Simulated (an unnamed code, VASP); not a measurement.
## One calculation of MgO, two programs

```
Mg O
1.0
     2.10217    2.10217    0.00000
    -2.10217    2.10217    0.00000
     0.00000    2.10217    2.10217
Mg O
1 1
Direct
  0.00000 0.00000 0.00000
  0.50000 0.50000 0.00000
```

Alike in both runs: functional r2SCAN; k mesh 14 × 14 × 14; occupations fermi-dirac, width 0.08 eV; no spin polarisation.

The unnamed code relaxed the structure, and its values are those at the end. VASP's run is a single point on that final structure, the one shown.

|  | VASP | unnamed code |
| --- | --- | --- |
| version | VASP 6.6.1 | unnamed code |
| potentials or method | VASP PAW PBE potentials, release 64 (Mg_sv, O) | PAW with the unnamed code's default frozen-core files, scalar-relativistic |
| plane-wave cutoff (eV) | 920 | 500 |
| valence electrons in the cell | 16 | 16 |

|  | VASP | unnamed code | unnamed code less VASP |
| --- | --- | --- | --- |
| gap on the k mesh at the Fermi level (eV) | 5.70 | 5.68 | -0.016 |
| pressure (GPa) | 0.5 | 0.0 | -0.48 |

VASP's potentials were made for PBE, not for r2SCAN.

Cost of the runs:

|  | unnamed code | VASP |
| --- | --- | --- |
| wall time | 12 s | not given |
| run on | 1 thread | 1 core |
| processor | Arm Neoverse V2 | Intel Xeon Platinum 8259CL (Skylake/Cascade Lake) |
| launch command | `dft run input.yaml --threads 1 --pin off --max-ram 3072MiB --backend cpu --events-out ev --progress --plain --runs-dir out` | `mpirun -np 1 vasp_std > vasp.out` |

Each time is that of a single run on a host shared with other jobs, which can slow it. The unnamed code's time covers its whole relaxation, of 4 steps. The unnamed code was a development build. These times show the scale of the cost.
